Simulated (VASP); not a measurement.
Input of a VASP 6.6.1 run:

INCAR

```
  PREC = Accurate
  ENCUT = 520
  EDIFF = 1E-6
  ISMEAR = -1
  SIGMA = 0.02
  LREAL = False
  LASPH = True
  NELM = 60
  ALGO = Normal
  ISIF = 2
  LWAVE = False
  LCHARG = False
  LDIPOL = True
  IDIPOL = 3
  DIPOL = 0.5 0.5 0.299
  GGA = PE
  NBANDS = 18
```

Contents of KPOINTS:

```
regular mesh
0
Gamma
  12 12 1
```

POSCAR

```
TePtS
1.0
    3.7733890957      0.0000000000      0.0000000000
   -1.8866945479      3.2678508152      0.0000000000
    0.0000000000      0.0000000000     30.1057745008
Pt S Te
1 1 1
Direct
    0.0000000000      0.0000000000      0.3015163018
    0.3333333333      0.6666666667      0.3415035443
    0.6666666667      0.3333333333      0.2538180678
```

Potentials or basis: VASP PAW PBE potentials, release 64 (Pt, S, Te).

The run is started by

```bash
$ cat potpaw_PBE.64/Pt/POTCAR potpaw_PBE.64/S/POTCAR potpaw_PBE.64/Te/POTCAR > POTCAR
$ mpirun -np 1 vasp_std > vasp.out
```

Question: Estimate the largest force.

Answer: 0.222 eV/Å.

Question: Predict the band gap on the k mesh.

Answer: 0.96 eV, indirect (least direct gap 1.38 eV).

Forces on the atoms (eV/Å):
```
Pt   0.000  0.000  0.210
S    0.000  0.000  0.012
Te   0.000  0.000 -0.222
```

Caveat: spin-orbit coupling is left out, which moves the levels of the heavy elements.

Time and hardware: the PBE single point behind this (3 atoms in its input) took 3.6 min of wall time on one MPI rank of Intel Xeon 6975P-C. The host was shared, so the time is rough.
